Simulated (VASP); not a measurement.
# Rb2ZrH4: relaxation of cell and atoms with PBE

Rb2ZrH4:

```xyz
7
Lattice="5.1411 0.0000 0.0000 -2.5705 4.4523 0.0000 0.0000 0.0000 6.9671" Properties=species:S:1:pos:R:3 pbc="T T T"
Rb    0.0000    2.9682    2.2782
Rb    2.5705    1.4841    2.2782
Zr    0.0000    0.0000    5.9048
H     0.0000    2.9682    5.1340
H     2.5705    1.4841    5.1340
H     0.0000    0.0000    0.2686
H     0.0000    0.0000    2.3801
```

The cell was generated, and may not be a known phase.

* Program: VASP 6.6.1
* Task: relaxation of cell and atoms
* Functional: PBE
* Potentials or basis: VASP PAW PBE potentials, release 64 (Rb_sv, Zr_sv, H)
* Cutoff: 500 eV
* k mesh: 3 × 3 × 2
* Occupations: gaussian, width 0.15 eV
* Spin: no spin polarisation
* Dipole correction: no
* Further INCAR settings: ALGO = Normal; EDIFF = 1e-07; IBRION = 2; EDIFFG = -0.08; NSW = 36; ISIF = 3

```yaml
Relaxed_volume: 18.06 Å³/atom
Relaxed_cell: a = 4.813 Å, b = 4.813 Å, c = 6.300 Å, α = 90.00°, β = 90.00°, γ = 120.00°
Space_group_after_relaxing_to_0.1_Å: P6mm (No. 183)
Energy_gained_by_relaxing: 647.8 meV/atom
Ionic_steps: 25
Pressure_after_relaxing: 0.3 GPa
Largest_force_after_relaxing: 0.064 eV/Å
Band_gap_on_the_k_mesh: zero (bands 17 and 18 overlap by 0.28 eV)
```

Forces on the atoms (eV/Å):
```
Rb   0.000  0.000 -0.064
Rb   0.000  0.000 -0.064
Zr   0.000  0.000  0.050
H    0.000  0.000  0.053
H    0.000  0.000  0.053
H    0.000  0.000  0.012
H    0.000  0.000 -0.040
```

Stress tensor (GPa, compression positive):
```
 0.48  0.00  0.00
 0.00  0.48  0.00
 0.00  0.00 -0.07
```

Step by step:
| step | energy change (eV) | largest force (eV/Å) | pressure (GPa) | volume (Å³) |
| --- | --- | --- | --- | --- |
| 1 | 0.0000 | 14.6294 | 3.47 | 159.47 |
| 2 | -1.7571 | 1.3023 | -4.57 | 170.30 |
| 3 | -1.8543 | 1.3019 | -4.64 | 169.61 |
| 4 | -1.9673 | 1.2959 | -4.69 | 168.88 |
| 5 | -2.7312 | 1.1657 | -3.98 | 164.28 |
| 6 | -2.6362 | 2.6741 | -2.17 | 161.90 |
| 7 | -2.7811 | 1.1348 | -3.63 | 163.59 |
| 8 | -2.7884 | 1.1112 | -3.34 | 163.16 |
| 9 | -2.7888 | 1.1154 | -3.39 | 163.24 |
| 10 | -3.0793 | 1.2077 | -2.74 | 153.51 |
| 11 | -3.6056 | 1.4897 | 1.58 | 126.65 |
| 12 | -3.6067 | 1.5322 | 3.82 | 119.63 |
| 13 | -3.7827 | 1.4463 | 4.36 | 117.02 |
| 14 | -3.7085 | 2.7690 | 8.47 | 109.32 |
| 15 | -3.8800 | 1.2111 | 5.22 | 114.51 |
| 16 | -3.9017 | 0.9778 | 6.35 | 112.17 |
| 17 | -4.1864 | 1.1988 | 3.79 | 117.71 |
| 18 | -4.3226 | 2.1234 | 0.77 | 128.60 |
| 19 | -4.3339 | 1.8907 | 1.23 | 126.29 |
| 20 | -4.4727 | 0.4162 | -0.26 | 129.81 |
| 21 | -4.4810 | 0.2871 | -0.63 | 130.96 |
| 22 | -4.4958 | 0.2441 | -0.43 | 129.93 |
| 23 | -4.5218 | 0.2278 | 0.28 | 126.88 |
| 24 | -4.5239 | 0.2512 | 0.60 | 125.67 |
| 25 | -4.5347 | 0.0642 | 0.30 | 126.39 |

Final structure:
```
Rb Zr H
1.0
     4.81326    0.00000    0.00000
    -2.40663    4.16840    0.00000
     0.00000    0.00000    6.29956
Rb Zr H
2 1 4
Cartesian
  0.0000 2.7789 1.7197
  2.4066 1.3895 1.7197
  0.0000 0.0000 4.8220
  0.0000 2.7789 4.7609
  2.4066 1.3895 4.7609
  0.0000 0.0000 0.5355
  0.0000 0.0000 2.8195
```

Levels at points of the mesh, in eV from the Fermi level:
```tsv
k point	band 13	band 14	band 15	band 16	band 17	band 18	band 19	band 20	band 21
(0.00, 0.00, 0.00)	-6.01	-4.50	-2.25	-0.93	0.09	0.09	0.48	0.48	2.06
(0.00, 0.00, 0.50)	-5.15	-4.57	-3.56	-0.76	-0.07	-0.07	0.47	0.47	1.56
```

Run time: 10 min on 1 thread of Intel Xeon 8481C (shared host), peak memory 0.31 GiB.

Caveat: the k points lie up to 0.50 Å⁻¹ apart in the final cell; the volume moved by over 15 % at a fixed basis, so the end points are rough; the relaxation stopped at a loose force limit of 0.08 eV/Å, so its end isn't a converged minimum.
